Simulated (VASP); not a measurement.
# Ga4AsP3 (P-4m2) in VASP: notebook

The runs below take Ga4AsP3 through single point, with PBE.

Program: VASP 6.6.1. These are calculated values, not measurements. Logs are shortened: lines on timing, memory, paths and dates and some standing lists are left out, and cuts for length are marked.

## Step 1: The cell of the first run

The structure is tetragonal, space group P-4m2 (No. 115). The conventional cell has a = 3.897 Å, b = 3.897 Å, c = 11.003 Å, α = 90.00°, β = 90.00°, γ = 90.00°. Within 3.1 Å of P (site symmetry 2mm) lie 4 Ga at 2.37 Å. P (site symmetry -4m2) has 4 Ga at 2.37 Å within 3.1 Å. Within 3.1 Å of Ga (site symmetry 2mm) lie 4 P at 2.37 Å. Within 3.1 Å of Ga (site symmetry 2mm) lie 2 P at 2.37 Å and 2 As at 2.43 Å. As (site symmetry -4m2) has 4 Ga at 2.43 Å within 3.2 Å.

## Step 2: Single point, PBE (20.89 Å³/atom)

Contents of INCAR:

```
ALGO = Normal
EDIFF = 1E-6
ENCUT = 520
GGA = PE
ISIF = 2
ISMEAR = 0
LASPH = T
LCHARG = F
LREAL = F
LWAVE = F
NBANDS = 46
NELM = 80
PREC = Accurate
SIGMA = 0.01
```

Contents of KPOINTS:

```
k-points
0
Gamma
  6 6 2
```

Contents of POSCAR:

```
Ga4AsP3
1.0
    3.8971065374      0.0000000000      0.0000000000
    0.0000000000      3.8971065374      0.0000000000
    0.0000000000      0.0000000000     11.0034879494
P Ga As
3 4 1
Direct
    0.0000000000      0.0000000000      0.2453467231
    0.5000000000      0.5000000000      0.0000000000
    0.0000000000      0.0000000000      0.7546532769
    0.0000000000      0.5000000000      0.1225756545
    0.5000000000      0.0000000000      0.8774243455
    0.0000000000      0.5000000000      0.6320221436
    0.5000000000      0.0000000000      0.3679778564
    0.5000000000      0.5000000000      0.5000000000
```

Potentials or basis: VASP PAW PBE potentials, release 64 (P, Ga_d, As).

The run is started by

```
cat potpaw_PBE.64/P/POTCAR potpaw_PBE.64/Ga_d/POTCAR potpaw_PBE.64/As/POTCAR > POTCAR
mpirun -np 1 vasp_std > vasp.out
```

OUTCAR:

```text
EDIFF = 1E-6
   ENCUT = 520
   GGA = PE
   ISIF = 2
   ISMEAR = 0
   LASPH = T
   LREAL = F
   NELM = 80
   PREC = Accurate

 ion  position               nearest neighbor table
   1  0.000  0.000  0.245-   7 2.37   7 2.37   4 2.37   4 2.37
   2  0.500  0.500  0.000-   4 2.37   5 2.37   5 2.37   4 2.37
   3  0.000  0.000  0.755-   6 2.37   6 2.37   5 2.37   5 2.37
   4  0.000  0.500  0.123-   2 2.37   2 2.37   1 2.37   1 2.37
   5  0.500  0.000  0.877-   2 2.37   2 2.37   3 2.37   3 2.37
   6  0.000  0.500  0.632-   3 2.37   3 2.37   8 2.43   8 2.43
   7  0.500  0.000  0.368-   1 2.37   1 2.37   8 2.43   8 2.43
   8  0.500  0.500  0.500-   6 2.43   7 2.43   7 2.43   6 2.43

  LATTYP: Found a simple tetragonal cell.
 ALAT       =     3.8971065374
 C/A-ratio  =     2.8235019607

  Lattice vectors:

 A1 = (   3.8971065374,   0.0000000000,   0.0000000000)
 A2 = (   0.0000000000,   3.8971065374,   0.0000000000)
 A3 = (   0.0000000000,   0.0000000000,  11.0034879494)

Analysis of symmetry for initial positions (statically):
=====================================================================
 Subroutine PRICEL returns:
 Original cell was already a primitive cell.

 Routine SETGRP: Setting up the symmetry group for a
 simple tetragonal supercell.

 Subroutine GETGRP returns: Found  8 space group operations
 (whereof  8 operations were pure point group operations)
 out of a pool of 16 trial point group operations.

The static configuration has the point symmetry D_2d.

Analysis of symmetry for dynamics (positions and initial velocities):
=====================================================================
 Subroutine PRICEL returns:
 Original cell was already a primitive cell.

 Routine SETGRP: Setting up the symmetry group for a
 simple tetragonal supercell.

 Subroutine GETGRP returns: Found  8 space group operations
 (whereof  8 operations were pure point group operations)
 out of a pool of 16 trial point group operations.

The dynamic configuration has the point symmetry D_2d.

 Subroutine INISYM returns: Found  8 space group operations
 (whereof  8 operations are pure point group operations),
 and found     1 'primitive' translations

----------------------------------------------------------------------------------------

                                     Primitive cell

  volume of cell :     167.1148

  direct lattice vectors                    reciprocal lattice vectors
     3.897106537  0.000000000  0.000000000     0.256600632  0.000000000  0.000000000
     0.000000000  3.897106537  0.000000000     0.000000000  0.256600632  0.000000000
     0.000000000  0.000000000 11.003487949     0.000000000  0.000000000  0.090880274

  length of vectors
     3.897106537  3.897106537 11.003487949     0.256600632  0.256600632  0.090880274

  position of ions in fractional coordinates (direct lattice)
     0.000000000  0.000000000  0.245346723
     0.500000000  0.500000000  0.000000000
     0.000000000  0.000000000  0.754653277
     0.000000000  0.500000000  0.122575654
     0.500000000  0.000000000  0.877424346
     0.000000000  0.500000000  0.632022144
     0.500000000  0.000000000  0.367977856
     0.500000000  0.500000000  0.500000000

  ion indices of the primitive-cell ions
   primitive index   ion index
                 1           1
                 2           2
                 3           3
                 4           4
                 5           5
                 6           6
                 7           7
                 8           8

----------------------------------------------------------------------------------------

 KPOINTS: k-points

Automatic generation of k-mesh.
 Grid dimensions read from file:
 generate k-points for:    6    6    2

 Generating k-lattice:

  Cartesian coordinates                     Fractional coordinates (reciprocal lattice)
     0.042766772  0.000000000  0.000000000     0.166666667  0.000000000  0.000000000
     0.000000000  0.042766772  0.000000000     0.000000000  0.166666667  0.000000000
     0.000000000  0.000000000  0.045440137     0.000000000  0.000000000  0.500000000

  Length of vectors
     0.042766772  0.042766772  0.045440137

  Shift w.r.t. Gamma in fractional coordinates (k-lattice)
     0.000000000  0.000000000  0.000000000

 Subroutine IBZKPT returns following result:
 ===========================================

 Found     20 irreducible k-points:

 Following reciprocal coordinates:
            Coordinates               Weight
  0.000000  0.000000  0.000000      1.000000
  0.166667  0.000000  0.000000      4.000000
  0.333333  0.000000  0.000000      4.000000
  0.500000  0.000000  0.000000      2.000000
  0.166667  0.166667  0.000000      4.000000
  0.333333  0.166667  0.000000      8.000000
[... 12 lines left out ...]
  0.500000  0.333333  0.500000      4.000000
  0.500000  0.500000  0.500000      1.000000
   k-points           NKPTS =     20   k-points in BZ     NKDIM =     20   number of bands    NBANDS=     46
   number of dos      NEDOS =    301   number of ions     NIONS =      8
   total plane-waves  NPLWV =  75600
   dimension x,y,z NGX =    30 NGY =   30 NGZ =   84
   dimension x,y,z NGXF=    60 NGYF=   60 NGZF=  168
   ions per type =               3   4   1
   NGX,Y,Z   is equivalent  to a cutoff of  12.80, 12.80, 12.69 a.u.
   NGXF,Y,Z  is equivalent  to a cutoff of  25.60, 25.60, 25.38 a.u.
 SYSTEM =  unknown system
   PREC   = accura    normal or accurate (medium, high low for compatibility)
   ISTART =      0    job   : 0-new  1-cont  2-samecut
   ICHARG =      2    charge: 1-file 2-atom 10-const
   ISPIN  =      1    spin polarized calculation?
   LNONCOLLINEAR =      F non collinear calculations
   LSORBIT =      F    spin-orbit coupling
   LASPH  =      T    aspherical Exc in radial PAW
   ENCUT  =  520.0 eV  38.22 Ry    6.18 a.u.   7.25  7.25 20.46*2*pi/ulx,y,z
   NELM   =     80;   NELMIN=  2; NELMDL= -5     # of ELM steps
   EDIFF  = 0.1E-05   stopping-criterion for ELM
   LREAL  =      F    real-space projection
   EDIFFG = 0.1E-04   stopping-criterion for IOM
   NSW    =      0    number of steps for IOM
   IBRION =     -1    ionic relax: 0-MD 1-quasi-New 2-CG
   NFREE  =      0    steps in history (QN), initial steepest desc. (CG)
   ISIF   =      2    stress and relaxation
   ISYM   =      2    0-nonsym 1-usesym 2-fastsym
   POTIM  = 0.5000    time-step for ionic-motion
   TEBEG  =    0.0;   TEEND  =   0.0 temperature during run
   PSTRESS=    0.0 pullay stress
   NELECT =      72.0000    total number of electrons
   NUPDOWN=      -1.0000    fix difference up-down
   EMIN   =  10.00;   EMAX   =-10.00  energy-range for DOS
   EFERMI =   0.00;   METHOD = LEGACY
   ISMEAR =     0;   SIGMA  =   0.01  broadening in eV -4-tet -1-fermi 0-gaus
   EFERMI_NEDOS =   21; number of points for ismear=-14 and -15
   IALGO  =     38    algorithm
   IMIX   =      4    mixing-type and parameters
     AMIX     =   0.40;   BMIX     =  1.00
     AMIX_MAG =   1.60;   BMIX_MAG =  1.00
  volume/ion in A,a.u.               =      20.89       140.97
  Fermi-wavevector in a.u.,A,eV,Ry     =   1.236462  2.336574 20.801099  1.528838
  Thomas-Fermi vector in A             =   2.371069
   LORBIT       =      0    0 simple, 1 ext, 2 COOP (PROOUT), +10 PAW based schemes
   GGA     = PE    functional components
   LHFCALC =     F    Hartree Fock is set to
   AEXX    =    0.0000 exact exchange contribution
   IVDW    =     0    specifies the selected vdW correction
   LEPSILON=     F    determine dielectric tensor
   LRPA    =     F    only Hartree local field effects (RPA)
 non-spin polarized calculation
 Gauss-broadening in eV      SIGMA  =   0.01
  energy-cutoff  :      520.00
  volume of cell :      167.11
 maximum number of plane-waves:      4558
 NGX is ok and might be reduce to    30
   NGX = 15   NGY = 15   NGZ = 41

 number of electron      71.9999972 magnetization

 Free energy of the ion-electron system (eV)
  ---------------------------------------------------
  ext. energy  EPLUGINS =         0.00000000
  ---------------------------------------------------
  free energy    TOTEN  =       -35.54164759 eV

  energy without entropy =      -35.54164759  energy(sigma->0) =      -35.54164759

 E-fermi :   4.5062     XC(G=0):  -9.7543

 val. band max:        4.4596806278   @ k =   0.0000   0.0000   0.0000
 cond. band min:       5.8595137122   @ k =   0.0000   0.0000   0.0000
 fundamental gap:      1.3998330844
 Fermi energy:         4.5061721820

 k-point     1 :       0.0000    0.0000    0.0000
  band No.  band energies     occupation
      1     -10.3096      2.00000
      2     -10.2596      2.00000
      3     -10.2483      2.00000
      4     -10.2018      2.00000
      5     -10.2018      2.00000
      6     -10.1868      2.00000
[... 38 lines left out ...]
     45       8.2760      0.00000
     46       8.3769      0.00000

 k-point     2 :       0.1667    0.0000    0.0000
  band No.  band energies     occupation
      1     -10.3026      2.00000
      2     -10.2595      2.00000
      3     -10.2506      2.00000
      4     -10.2139      2.00000
      5     -10.1986      2.00000
      6     -10.1826      2.00000
[... 38 lines left out ...]
     45       8.6632      0.00000
     46       9.2736      0.00000

 k-point     3 :       0.3333    0.0000    0.0000
  band No.  band energies     occupation
      1     -10.2902      2.00000
      2     -10.2675      2.00000
      3     -10.2606      2.00000
      4     -10.2384      2.00000
      5     -10.1910      2.00000
      6     -10.1825      2.00000
[... 822 lines left out ...]
     45      11.5278      0.00000
     46      11.5930      0.00000

 k-point    20 :       0.5000    0.5000    0.5000
  band No.  band energies     occupation
      1     -10.3144      2.00000
      2     -10.3005      2.00000
      3     -10.2931      2.00000
      4     -10.2864      2.00000
      5     -10.1591      2.00000
      6     -10.1489      2.00000
[... 38 lines left out ...]
     45      12.6866      0.00000
     46      12.8350      0.00000

------------------------ aborting loop because EDIFF is reached ----------------------------------------

  FORCE on cell =-STRESS in cart. coord.  units (eV):
  Direction    XX          YY          ZZ          XY          YZ          ZX
  --------------------------------------------------------------------------------------
  -------------------------------------------------------------------------------------
  Total        2.5348028      2.5348028      2.5350283      0.0000000      0.0000000      0.0000000
  in kB       24.3018781     24.3018781     24.3040394      0.0000000      0.0000000      0.0000000
  external PRESSURE =      24.3025985 kB  Pullay stress =       0.0000000 kB

 VOLUME and BASIS-vectors are now :
 -----------------------------------------------------------------------------
  energy-cutoff  :      520.00
  volume of cell :      167.11
      direct lattice vectors                 reciprocal lattice vectors
     3.897106537  0.000000000  0.000000000     0.256600632  0.000000000  0.000000000
     0.000000000  3.897106537  0.000000000     0.000000000  0.256600632  0.000000000
     0.000000000  0.000000000 11.003487949     0.000000000  0.000000000  0.090880274

 POSITION                                       TOTAL-FORCE (eV/Angst)
 -----------------------------------------------------------------------------------
      0.00000      0.00000      2.69967         0.000000     -0.000000      0.002699
      1.94855      1.94855      0.00000         0.000000     -0.000000      0.000000
      0.00000      0.00000      8.30382         0.000000     -0.000000     -0.002699
      0.00000      1.94855      1.34876         0.000000      0.000000      0.000506
      1.94855      0.00000      9.65473        -0.000000     -0.000000     -0.000506
      0.00000      1.94855      6.95445        -0.000000     -0.000000      0.028674
      1.94855      0.00000      4.04904         0.000000     -0.000000     -0.028674
      1.94855      1.94855      5.50174         0.000000     -0.000000      0.000000
 -----------------------------------------------------------------------------------
    total drift:                                0.000000      0.000000      0.000000

  FREE ENERGIE OF THE ION-ELECTRON SYSTEM (eV)
  ---------------------------------------------------
  free  energy   TOTEN  =       -35.5416475944 eV

  energy  without entropy=      -35.5416475944  energy(sigma->0) =      -35.54164759
```

Run time: 2.4 min. Hardware: 1 thread of Intel Xeon Platinum 8488C (Sapphire Rapids), shared host; peak memory 0.33 GiB.

Results:

```yaml
Free_energy: -35.5416 eV
Pressure: 2.4 GPa
Largest_force: 0.029 eV/Å
Band_gap_on_the_k_mesh: 1.40 eV
```

Forces on the atoms (eV/Å):
```
P    0.000  0.000  0.003
P    0.000  0.000  0.000
P    0.000  0.000 -0.003
Ga   0.000  0.000  0.001
Ga   0.000  0.000 -0.001
Ga   0.000  0.000  0.029
Ga   0.000  0.000 -0.029
As   0.000  0.000  0.000
```

## Step 3: Single point, PBE

This run uses another cell than the first one, of 21.54 Å³/atom.

Contents of INCAR:

```
SYSTEM = Ga4AsP3
ALGO     = Normal         ! electronic algorithm
EDIFF    = 1E-6           ! SCF threshold, eV
ENCUT    = 520            ! plane-wave cutoff, eV
GGA      = PE             ! functional
ISIF     = 2              ! what is computed and relaxed
ISMEAR   = 0              ! smearing method
LASPH    = .TRUE.         ! aspherical terms in the spheres
LCHARG   = .FALSE.        ! write CHGCAR
LREAL    = .FALSE.        ! projectors in reciprocal space
LWAVE    = .FALSE.        ! write WAVECAR
NBANDS   = 46             ! bands
NELM     = 60             ! most SCF steps
PREC     = Accurate       ! precision mode
SIGMA    = 0.01           ! smearing width, eV
```

Contents of KPOINTS:

```
k-points
0
G
  6 6 2
  0 0 0
```

POSCAR: that of step 2 with these lines changed.

```diff
@@ -2,5 +2,5 @@
 1.0
-    3.8971065374      0.0000000000      0.0000000000
-    0.0000000000      3.8971065374      0.0000000000
-    0.0000000000      0.0000000000     11.0034879494
+    3.9368756774      0.0000000000      0.0000000000
+    0.0000000000      3.9368756774      0.0000000000
+    0.0000000000      0.0000000000     11.1157761941
 P Ga As
```

Potentials or basis: VASP PAW PBE potentials, release 64 (P, Ga_d, As).

The run is started by

```
cat potpaw_PBE.64/P/POTCAR potpaw_PBE.64/Ga_d/POTCAR potpaw_PBE.64/As/POTCAR > POTCAR
mpirun -np 1 vasp_std > vasp.out
```

OUTCAR:

```text
SYSTEM = Ga4AsP3
   EDIFF = 1E-6
   ENCUT = 520
   GGA = PE
   ISIF = 2
   ISMEAR = 0
   LASPH = .TRUE.
   LREAL = .FALSE.
   NELM = 60
   PREC = Accurate

 ion  position               nearest neighbor table
   1  0.000  0.000  0.245-   7 2.39   7 2.39   4 2.40   4 2.40
   2  0.500  0.500  0.000-   4 2.39   5 2.39   5 2.39   4 2.39
   3  0.000  0.000  0.755-   6 2.39   6 2.39   5 2.40   5 2.40
   4  0.000  0.500  0.123-   2 2.39   2 2.39   1 2.40   1 2.40
   5  0.500  0.000  0.877-   2 2.39   2 2.39   3 2.40   3 2.40
   6  0.000  0.500  0.632-   3 2.39   3 2.39   8 2.46   8 2.46
   7  0.500  0.000  0.368-   1 2.39   1 2.39   8 2.46   8 2.46
[... 1187 lines left out ...]
  Total        0.0522986      0.0522986      0.0563675      0.0000000     -0.0000000      0.0000000
  in kB        0.4863598      0.4863598      0.5241994      0.0000000     -0.0000000      0.0000000
  external PRESSURE =       0.4989730 kB  Pullay stress =       0.0000000 kB

 VOLUME and BASIS-vectors are now :
 -----------------------------------------------------------------------------
  energy-cutoff  :      520.00
  volume of cell :      172.28
      direct lattice vectors                 reciprocal lattice vectors
     3.936875677  0.000000000  0.000000000     0.254008529  0.000000000  0.000000000
     0.000000000  3.936875677  0.000000000     0.000000000  0.254008529  0.000000000
     0.000000000  0.000000000 11.115776194     0.000000000  0.000000000  0.089962229

 POSITION                                       TOTAL-FORCE (eV/Angst)
 -----------------------------------------------------------------------------------
      0.00000      0.00000      2.72722        -0.000000      0.000000     -0.001321
      1.96844      1.96844      0.00000        -0.000000      0.000000      0.000000
      0.00000      0.00000      8.38856        -0.000000      0.000000      0.001321
      0.00000      1.96844      1.36252        -0.000000      0.000000     -0.000285
      1.96844      0.00000      9.75325        -0.000000      0.000000      0.000285
      0.00000      1.96844      7.02542         0.000000      0.000000      0.015893
      1.96844      0.00000      4.09036        -0.000000      0.000000     -0.015893
      1.96844      1.96844      5.55789        -0.000000     -0.000000      0.000000
 -----------------------------------------------------------------------------------
    total drift:                                0.000000      0.000000      0.000000

  FREE ENERGIE OF THE ION-ELECTRON SYSTEM (eV)
  ---------------------------------------------------
  free  energy   TOTEN  =       -35.5805675929 eV

  energy  without entropy=      -35.5805675929  energy(sigma->0) =      -35.58056759
```

stdout:

```text
POSCAR found type information on POSCAR P GaAs
 POSCAR found :  3 types and       8 ions
 scaLAPACK will be used
 LDA part: xc-table for (Slater+PW92), standard interpolation
 POSCAR, INCAR and KPOINTS ok, starting setup
 FFT: planning ... GRIDC
 FFT: planning ... GRID_SOFT
 FFT: planning ... GRID
 WAVECAR not read
 entering main loop
```

Wall time 2.6 min (1 thread of Intel Xeon Platinum 8488C (Sapphire Rapids), shared host); peak memory 0.33 GiB.

What came out:

- Free energy: -35.5806 eV
- Pressure: 0.0 GPa
- Largest force: 0.016 eV/Å
- Band gap on the k mesh: 1.17 eV

Forces in eV/Å, atoms in the order of the input:
```
P    0.000  0.000 -0.001
P    0.000  0.000  0.000
P    0.000  0.000  0.001
Ga   0.000  0.000  0.000
Ga   0.000  0.000  0.000
Ga   0.000  0.000  0.016
Ga   0.000  0.000 -0.016
As   0.000  0.000  0.000
```

[end of part 1 of 2]
